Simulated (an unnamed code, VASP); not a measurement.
## Two plane-wave programs on Sr2SnO3

```
Sr Sn O
1.0
     3.23304   -3.30829    0.00000
     3.23304    3.30829    0.00000
     0.00000    0.00000    8.32174
Sr Sn O
2 1 3
Direct
  0.50000 0.50000 0.75177
  0.50000 0.50000 0.24823
  0.00000 0.00000 0.00000
  0.00000 0.50000 0.00000
  0.50000 0.00000 0.00000
  0.50000 0.50000 0.00000
```

Alike in both runs: functional PBE; k mesh 4 × 4 × 2; occupations gaussian, width 0.1 eV; no spin polarisation.

The unnamed code relaxed the structure, and its values are those at the end. VASP's run is a single point on that final structure, the one shown.

|  | VASP | unnamed code |
| --- | --- | --- |
| version | VASP 6.6.1 | unnamed code |
| potentials or method | VASP PAW PBE potentials, release 64 (Sr_sv, Sn_d, O) | scalar-relativistic, plane waves, PAW |
| plane-wave cutoff (eV) | 520 | 420 |
| valence electrons in the cell | 52 | 52 |

|  | VASP | unnamed code | unnamed code less VASP |
| --- | --- | --- | --- |
| gap on the k mesh at the Fermi level (eV) | none | none | - |
| pressure (GPa) | 0.3 | 0.0 | -0.28 |
| rms of the force components (eV/Å) | 0.085 | 0.004 | -0.0812 |

A gap of «none» marks a metal or a gap that the smearing closes.

The k mesh is coarse, so the values compare programs but aren't converged.

Time and hardware:

- unnamed code: 33 s of wall time on 1 thread of an Intel Xeon 6975P-C (Granite Rapids), started by `dft run input.yaml --threads 1 --pin off --max-ram 2560MiB --backend cpu --events-out ev --progress --plain --runs-dir out`.

Each time is that of a single run on a host shared with other jobs, which can slow it. The unnamed code's time covers its whole relaxation, of 14 steps. The unnamed code was a development build. These times show the scale of the cost.
